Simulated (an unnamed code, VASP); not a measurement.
Zn12Cu: VASP beside the unnamed code

```
Zn Cu
1.0
     5.32000    0.00000    0.00000
    -3.99000    6.91088    0.00000
     0.00000    0.00000    4.93696
Zn Cu
12 1
Direct
  0.08596 0.05533 0.10445
  0.25954 0.25305 0.61192
  0.86439 0.29200 0.87932
  0.15202 0.49589 0.30901
  0.00584 0.70616 0.00882
  0.19615 0.88564 0.53571
  0.52084 0.94440 0.06508
  0.64702 0.20698 0.37919
  0.50122 0.40329 0.07474
  0.77744 0.53082 0.58220
  0.39360 0.63189 0.78884
  0.76008 0.97508 0.61839
  0.66053 0.73058 0.29299
```

Alike in both runs: functional PBE; k mesh 2 × 2 × 2; occupations fermi-dirac, width 0.15 eV; no spin polarisation.

The unnamed code relaxed the structure, and its values are those at the end. VASP's run is a single point on that final structure, the one shown.

|  | VASP | unnamed code |
| --- | --- | --- |
| version | VASP 6.6.1 | unnamed code |
| potentials or method | VASP PAW PBE potentials, release 64 (Zn, Cu), cutoff 520 eV | scalar-relativistic, plane waves, PAW |
| valence electrons in the cell | 155 | 163 |

```csv
,VASP,unnamed code,unnamed code less VASP
rms of the force components (eV/Å),0.032,0.031,-0.0002
```

The functional is the same, so the differences come from potentials, cutoffs and numerics. VASP's potentials hold 155 valence electrons a cell and the unnamed code's 163, so a difference there can come from the potentials and not from the codes.

The k mesh is coarse, so the values compare programs but aren't converged.

Cost of the runs:

|  | VASP | unnamed code |
| --- | --- | --- |
| wall time | not given | 114 s |
| run on | 1 core | 1 thread |
| processor | AMD EPYC 7R43 (Zen 3) | Arm Neoverse V1 |
| launch command | `mpirun -np 1 vasp_std > vasp.out` | `dft run input.yaml --threads 1 --pin off --max-ram 3072MiB --backend cpu --events-out ev --progress --plain --runs-dir out` |

Each time is that of a single run on a shared host, so it is rough. The unnamed code's time covers its whole relaxation, of 14 steps. The unnamed code was a development build.
